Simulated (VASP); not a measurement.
Wanted: the native input for a VASP 6.6.1 run.

| Quantity | Value |
| --- | --- |
| Task | single point |
| Functional | PBE |
| Potentials or basis | VASP PAW PBE potentials, release 64 (Co, Si) |
| Cutoff | 520 eV |
| k mesh | 15 × 15 × 15 |
| Occupations | fermi-dirac, width 0.05 eV |
| Spin | no spin polarisation |
| Dipole correction | no |
| Further INCAR settings | ALGO = Normal; EDIFF = 1e-06; NBANDS = 14 |

The structure of CoSi (zincblende type) lies in POSCAR:

```
CoSi
1.0
    0.0000000000      2.0897465736      2.0897465736
    2.0897465736      0.0000000000      2.0897465736
    2.0897465736      2.0897465736      0.0000000000
Co Si
1 1
Direct
    0.0000000000      0.0000000000      0.0000000000
    0.2500000000      0.2500000000      0.2500000000
```

The input as run:

INCAR

```
SYSTEM = CoSi
PREC     = Accurate       ! precision mode
ENCUT    = 520            ! plane-wave cutoff, eV
EDIFF    = 1E-6           ! SCF threshold, eV
ISMEAR   = -1             ! smearing method
SIGMA    = 0.05           ! smearing width, eV
LREAL    = .False.        ! projectors in reciprocal space
LASPH    = .True.         ! aspherical terms in the spheres
NELM     = 80             ! most SCF steps
ALGO     = Normal         ! electronic algorithm
ISIF     = 2              ! what is computed and relaxed
LWAVE    = .False.        ! write WAVECAR
LCHARG   = .True.         ! write CHGCAR
GGA      = PE             ! functional
LELF     = .True.         ! ELF
LVHAR    = .True.       
NBANDS   = 14             ! bands
```

KPOINTS

```
Automatic mesh
0
Gamma
  15 15 15
  0 0 0
```

Potentials or basis: VASP PAW PBE potentials, release 64 (Co, Si).

Command:

```sh
$ cat potpaw_PBE.64/Co/POTCAR potpaw_PBE.64/Si/POTCAR > POTCAR
$ mpirun -np 1 vasp_std > vasp.out
```

It gave:

```yaml
Pressure: 213.5 GPa
Band_gap_on_the_k_mesh: zero (an odd number of electrons rules out a gap without spin polarisation)
```

Caveat: the cell stands under pressure; the run has no spin polarisation.

Wall time 19 s on 1 thread of Intel Xeon 8259CL, on a shared host, peak memory 0.16 GiB.
